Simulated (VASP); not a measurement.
# V (Im-3m) in VASP: further runs

The runs below take V through relaxation of cell and atoms, with PBEsol.

Everything below comes from runs of VASP 6.6.1. Logs are shortened: lines on timing, memory, paths and dates and some standing lists are left out, and cuts for length are marked.

### 1 The cell of the first run

It takes space group Im-3m (No. 229, cubic). Conventional cell: a = 3.029 Å, b = 3.029 Å, c = 3.029 Å, α = 90.00°, β = 90.00°, γ = 90.00°. Within 3.5 Å of V (site symmetry m-3m) lie 14 V at 2.62 to 3.03 Å.

### 2 Relaxation of cell and atoms, PBEsol, collinear spin, ferromagnetic start, target pressure 20 GPa, at which the enthalpy is minimised

File INCAR:

```
ALGO = Fast ; EDIFF = 1E-6
EDIFFG = -0.01 ; ENCUT = 600
GGA = PS ; IBRION = 2
ISIF = 3 ; ISMEAR = -1
ISPIN = 2 ; LASPH = T
LCHARG = F ; LMAXMIX = 4
LORBIT = 11 ; LREAL = F
LWAVE = F ; MAGMOM = 2
NELM = 150 ; NSW = 60
PREC = Accurate ; PSTRESS = 200.0
SIGMA = 0.05
```

File KPOINTS:

```
k-points
0
Gamma
  12 12 12
```

File POSCAR:

```
V
1.0
   -1.5143500000      1.5143500000      1.5143500000
    1.5143500000     -1.5143500000      1.5143500000
    1.5143500000      1.5143500000     -1.5143500000
V
1
Direct
    0.0000000000      0.0000000000      0.0000000000
```

Potentials or basis: VASP PAW PBE potentials, release 64 (V_sv).

The run is started by

```console
> cat potpaw_PBE.64/V_sv/POTCAR > POTCAR
> mpirun -np 1 vasp_std > vasp.out
```

OUTCAR:

```text
EDIFF = 1E-6
   EDIFFG = -0.01
   ENCUT = 600
   GGA = PS
   IBRION = 2
   ISIF = 3
   ISMEAR = -1
   ISPIN = 2
   LASPH = T
   LORBIT = 11
   LREAL = F
   NELM = 150
   NSW = 60
   PREC = Accurate
   PSTRESS = 200.0

 ion  position               nearest neighbor table
   1  0.000  0.000  0.000-

  LATTYP: Found a body centered cubic cell.
 ALAT       =     3.0287000000

  Lattice vectors:

 A1 = (  -1.5143500000,   1.5143500000,   1.5143500000)
 A2 = (   1.5143500000,  -1.5143500000,   1.5143500000)
 A3 = (   1.5143500000,   1.5143500000,  -1.5143500000)

Analysis of symmetry for initial positions (statically):
=====================================================================
 Subroutine PRICEL returns:
 Original cell was already a primitive cell.

 Routine SETGRP: Setting up the symmetry group for a
 body centered cubic supercell.

 Subroutine GETGRP returns: Found 48 space group operations
 (whereof 48 operations were pure point group operations)
 out of a pool of 48 trial point group operations.

The static configuration has the point symmetry O_h .

Analysis of symmetry for dynamics (positions and initial velocities):
=====================================================================
 Subroutine PRICEL returns:
 Original cell was already a primitive cell.

 Routine SETGRP: Setting up the symmetry group for a
 body centered cubic supercell.

 Subroutine GETGRP returns: Found 48 space group operations
 (whereof 48 operations were pure point group operations)
 out of a pool of 48 trial point group operations.

The dynamic configuration has the point symmetry O_h .

Analysis of structural, dynamic, and magnetic symmetry:
=====================================================================
 Subroutine PRICEL returns:
 Original cell was already a primitive cell.

 Routine SETGRP: Setting up the symmetry group for a
 body centered cubic supercell.

 Subroutine GETGRP returns: Found 48 space group operations
 (whereof 48 operations were pure point group operations)
 out of a pool of 48 trial point group operations.

The overall configuration has the point symmetry O_h .

 Subroutine INISYM returns: Found 48 space group operations
 (whereof 48 operations are pure point group operations),
 and found     1 'primitive' translations

----------------------------------------------------------------------------------------

                                     Primitive cell

  volume of cell :      13.8912

  direct lattice vectors                    reciprocal lattice vectors
    -1.514350000  1.514350000  1.514350000     0.000000000  0.330174662  0.330174662
     1.514350000 -1.514350000  1.514350000     0.330174662  0.000000000  0.330174662
     1.514350000  1.514350000 -1.514350000     0.330174662  0.330174662  0.000000000

  length of vectors
     2.622931140  2.622931140  2.622931140     0.466937486  0.466937486  0.466937486

  position of ions in fractional coordinates (direct lattice)
     0.000000000  0.000000000  0.000000000

  ion indices of the primitive-cell ions
   primitive index   ion index
                 1           1

----------------------------------------------------------------------------------------

 KPOINTS: k-points

Automatic generation of k-mesh.
 Grid dimensions read from file:
 generate k-points for:   12   12   12

 Generating k-lattice:

  Cartesian coordinates                     Fractional coordinates (reciprocal lattice)
     0.000000000  0.027514555  0.027514555     0.083333333  0.000000000  0.000000000
     0.027514555  0.000000000  0.027514555     0.000000000  0.083333333  0.000000000
     0.027514555  0.027514555  0.000000000     0.000000000  0.000000000  0.083333333

  Length of vectors
     0.038911457  0.038911457  0.038911457

  Shift w.r.t. Gamma in fractional coordinates (k-lattice)
     0.000000000  0.000000000  0.000000000

 Subroutine IBZKPT returns following result:
 ===========================================

 Found     72 irreducible k-points:

 Following reciprocal coordinates:
            Coordinates               Weight
  0.000000  0.000000  0.000000      1.000000
  0.083333  0.000000  0.000000     12.000000
  0.166667  0.000000  0.000000     12.000000
  0.250000  0.000000  0.000000     12.000000
  0.333333  0.000000  0.000000     12.000000
  0.416667  0.000000  0.000000     12.000000
[... 16 lines left out ...]
  0.333333  0.083333  0.083333     24.000000
  0.416667  0.083333  0.083333     12.000000
 [... further k-points ...]
   k-points           NKPTS =     72   k-points in BZ     NKDIM =     72   number of bands    NBANDS=     11
   number of dos      NEDOS =    301   number of ions     NIONS =      1
   total plane-waves  NPLWV =  13824
   dimension x,y,z NGX =    24 NGY =   24 NGZ =   24
   dimension x,y,z NGXF=    48 NGYF=   48 NGZF=   48
   ions per type =               1
   NGX,Y,Z   is equivalent  to a cutoff of  15.21, 15.21, 15.21 a.u.
   NGXF,Y,Z  is equivalent  to a cutoff of  30.42, 30.42, 30.42 a.u.
 SYSTEM =  unknown system
   PREC   = accura    normal or accurate (medium, high low for compatibility)
   ISTART =      0    job   : 0-new  1-cont  2-samecut
   ICHARG =      2    charge: 1-file 2-atom 10-const
   ISPIN  =      2    spin polarized calculation?
   LNONCOLLINEAR =      F non collinear calculations
   LSORBIT =      F    spin-orbit coupling
   LASPH  =      T    aspherical Exc in radial PAW
   ENCUT  =  600.0 eV  44.10 Ry    6.64 a.u.   5.24  5.24  5.24*2*pi/ulx,y,z
   NELM   =    150;   NELMIN=  2; NELMDL= -5     # of ELM steps
   EDIFF  = 0.1E-05   stopping-criterion for ELM
   LREAL  =      F    real-space projection
   EDIFFG = -.1E-01   stopping-criterion for IOM
   NSW    =     60    number of steps for IOM
   IBRION =      2    ionic relax: 0-MD 1-quasi-New 2-CG
   NFREE  =      1    steps in history (QN), initial steepest desc. (CG)
   ISIF   =      3    stress and relaxation
   ISYM   =      2    0-nonsym 1-usesym 2-fastsym
   POTIM  = 0.5000    time-step for ionic-motion
   TEBEG  =    0.0;   TEEND  =   0.0 temperature during run
   PSTRESS=  200.0 pullay stress
   NELECT =      13.0000    total number of electrons
   NUPDOWN=      -1.0000    fix difference up-down
   EMIN   =  10.00;   EMAX   =-10.00  energy-range for DOS
   EFERMI =   0.00;   METHOD = LEGACY
   ISMEAR =    -1;   SIGMA  =   0.05  broadening in eV -4-tet -1-fermi 0-gaus
   EFERMI_NEDOS =   21; number of points for ismear=-14 and -15
   IALGO  =     68    algorithm
   IMIX   =      4    mixing-type and parameters
     AMIX     =   0.40;   BMIX     =  1.00
     AMIX_MAG =   1.60;   BMIX_MAG =  1.00
  volume/ion in A,a.u.               =      13.89        93.74
  Fermi-wavevector in a.u.,A,eV,Ry     =   1.601313  3.026044 34.888125  2.564205
  Thomas-Fermi vector in A             =   2.698311
   LORBIT       =     11    0 simple, 1 ext, 2 COOP (PROOUT), +10 PAW based schemes
   GGA     = PS    functional components
   LHFCALC =     F    Hartree Fock is set to
   AEXX    =    0.0000 exact exchange contribution
   IVDW    =     0    specifies the selected vdW correction
   LEPSILON=     F    determine dielectric tensor
   LRPA    =     F    only Hartree local field effects (RPA)
 conjugate gradient relaxation of ions
 spin polarized calculation
 RMM-DIIS sequential band-by-band and
  energy-cutoff  :      600.00
  volume of cell :       13.89
 maximum number of plane-waves:       476
 NGX is ok and might be reduce to    24

--------------------------------------- Ionic step        1  -------------------------------------------

 number of electron      13.0000003 magnetization       0.0002716

 Free energy of the ion-electron system (eV)
  ---------------------------------------------------
  ext. energy  EPLUGINS =         0.00000000
  ---------------------------------------------------
  free energy    TOTEN  =        -9.60047683 eV

  energy without entropy =       -9.58252869  energy(sigma->0) =       -9.59150276

 E-fermi :   9.1779     XC(G=0): -12.8891

 val. band max:        9.1691448882   @ k =   0.2500   0.0000   0.0000
 cond. band min:       9.1801314834   @ k =  -0.4167   0.5000   0.1667
 fundamental gap:      0.0109865951
 Fermi energy:         9.1778856292

 spin component 1

 k-point     1 :       0.0000    0.0000    0.0000
  band No.  band energies     occupation
      1     -54.3254      1.00000
      2     -27.7745      1.00000
      3     -27.7745      1.00000
      4     -27.7745      1.00000
      5       2.6556      1.00000
      6       9.5920      0.00025
      7       9.5920      0.00025
      8       9.5920      0.00025
      9      11.5191      0.00000
     10      11.5191      0.00000
     11      29.4309      0.00000

 k-point     2 :       0.0833    0.0000    0.0000
  band No.  band energies     occupation
      1     -54.3136      1.00000
      2     -27.8321      1.00000
      3     -27.7922      1.00000
      4     -27.7749      1.00000
      5       2.9274      1.00000
      6       9.4790      0.00242
      7       9.5645      0.00044
      8       9.7838      0.00001
      9      11.3957      0.00000
     10      11.5270      0.00000
     11      29.0395      0.00000
[... 871 lines left out ...]
  FREE ENERGIE OF THE ION-ELECTRON SYSTEM (eV)
  ---------------------------------------------------
  free  energy   TOTEN  =        -9.5768142552 eV

  energy  without entropy=       -9.5628863144  energy(sigma->0) =       -9.56985028

  enthalpy is  TOTEN    =        -8.0948027979 eV   P V=        1.4820114573

--------------------------------------- Ionic step        7  -------------------------------------------

 number of electron      12.9999999 magnetization      -0.0000022

 number of electron      12.9999999 magnetization       0.0000010

 Free energy of the ion-electron system (eV)
  ---------------------------------------------------
  ext. energy  EPLUGINS =         0.00000000
  ---------------------------------------------------
  free energy    TOTEN  =        -9.57388110 eV

  energy without entropy =       -9.56008621  energy(sigma->0) =       -9.56698365

 E-fermi :  11.2609     XC(G=0): -13.7755

 val. band max:       11.2321368843   @ k =  -0.3333   0.3333   0.1667
 cond. band min:      11.2660484704   @ k =  -0.4167   0.5000   0.0833
 fundamental gap:      0.0339115861
 Fermi energy:        11.2608571484

 spin component 1

 k-point     1 :       0.0000    0.0000    0.0000
  band No.  band energies     occupation
      1     -52.0787      1.00000
      2     -25.2215      1.00000
      3     -25.2215      1.00000
      4     -25.2215      1.00000
      5       4.4139      1.00000
      6      11.6893      0.00019
      7      11.6893      0.00019
      8      11.6893      0.00019
      9      14.0443      0.00000
     10      14.0443      0.00000
     11      32.7323      0.00000

 k-point     2 :       0.0833    0.0000    0.0000
  band No.  band energies     occupation
      1     -52.0569      1.00000
      2     -25.3174      1.00000
      3     -25.2498      1.00000
      4     -25.2224      1.00000
      5       4.7291      1.00000
      6      11.5454      0.00337
      7      11.6538      0.00039
      8      11.9278      0.00000
      9      13.8815      0.00000
     10      14.0537      0.00000
     11      32.4030      0.00000
[... 670 lines left out ...]
 POSITION                                       TOTAL-FORCE (eV/Angst)
 -----------------------------------------------------------------------------------
      0.00000      0.00000     -0.00000        -0.000000      0.000000      0.000000
 -----------------------------------------------------------------------------------
    total drift:                               -0.000000      0.000000      0.000000

  FREE ENERGIE OF THE ION-ELECTRON SYSTEM (eV)
  ---------------------------------------------------
  free  energy   TOTEN  =        -9.5738810957 eV

  energy  without entropy=       -9.5600862091  energy(sigma->0) =       -9.56698365

  enthalpy is  TOTEN    =        -8.0948478904 eV   P V=        1.4790332053

 reached required accuracy - stopping structural energy minimisation

 total charge

# of ion       s       p       d       tot
------------------------------------------
    1        2.384   6.260   3.270  11.914

 magnetization (x)

# of ion       s       p       d       tot
------------------------------------------
    1        0.000   0.000   0.000   0.000
```

Run time: 50 s. Hardware: 1 thread of Intel Xeon 6975P-C (Granite Rapids), shared host; peak memory 0.18 GiB.

What came out:

```yaml
Free_energy: -9.5739 eV
Relaxed_volume: 11.85 Å³/atom
Relaxed_cell: a = 2.487 Å, b = 2.487 Å, c = 2.487 Å, α = 109.47°, β = 109.47°, γ = 109.47°
Space_group_after_relaxing_to_0.1_Å: Im-3m (No. 229)
Energy_change_on_relaxing_the_run_minimises_the_enthalpy: +26.6 meV/atom
Ionic_steps: 7
Pressure_after_relaxing: 20.0 GPa
Net_moment: 0.00 μB per cell
Valence_electrons_inside_the_program's_atomic_spheres: V 11.91
```

Step by step:
```csv
step,energy change (eV),largest force (eV/Å),pressure (GPa),volume (Å³)
1,0.0000,0.0000,-11.97,13.89
2,1.2347,0.0000,139.40,9.03
3,0.0068,0.0000,16.00,12.02
4,0.0222,0.0000,18.94,11.88
5,0.0282,0.0000,20.33,11.84
6,0.0237,0.0000,19.39,11.87
7,0.0266,0.0000,20.02,11.85
```

Final structure:
```
V
1.0
    -1.43615    1.43615    1.43615
     1.43615   -1.43615    1.43615
     1.43615    1.43615   -1.43615
V
1
Direct
  0.00000 0.00000 0.00000
```

Levels at points of the mesh, in eV from the Fermi level:
Spin up:
| k point | band 4 | band 5 | band 6 | band 7 | band 8 | band 9 |
| --- | --- | --- | --- | --- | --- | --- |
| (0.00, 0.00, 0.00) | -36.48 | -6.85 | 0.43 | 0.43 | 0.43 | 2.78 |
| (0.50, 0.00, 0.00) | -36.50 | -3.66 | -1.42 | 2.17 | 2.83 | 3.25 |
| (0.50, 0.50, 0.50) | -37.39 | -3.66 | -3.66 | 4.41 | 4.41 | 4.41 |
Spin down:
```tsv
k point	band 4	band 5	band 6	band 7	band 8	band 9
(0.00, 0.00, 0.00)	-36.48	-6.85	0.43	0.43	0.43	2.78
(0.50, 0.00, 0.00)	-36.50	-3.66	-1.42	2.17	2.83	3.25
(0.50, 0.50, 0.50)	-37.39	-3.66	-3.66	4.41	4.41	4.41
```

Caveat: the cell is relaxed towards a set pressure, so the run minimises the enthalpy, not the energy; the moments typed at the start vanished in this run; the PAW data sets were made with another functional, which shifts forces and pressure a little.

(Continued in part 2 of 2.)
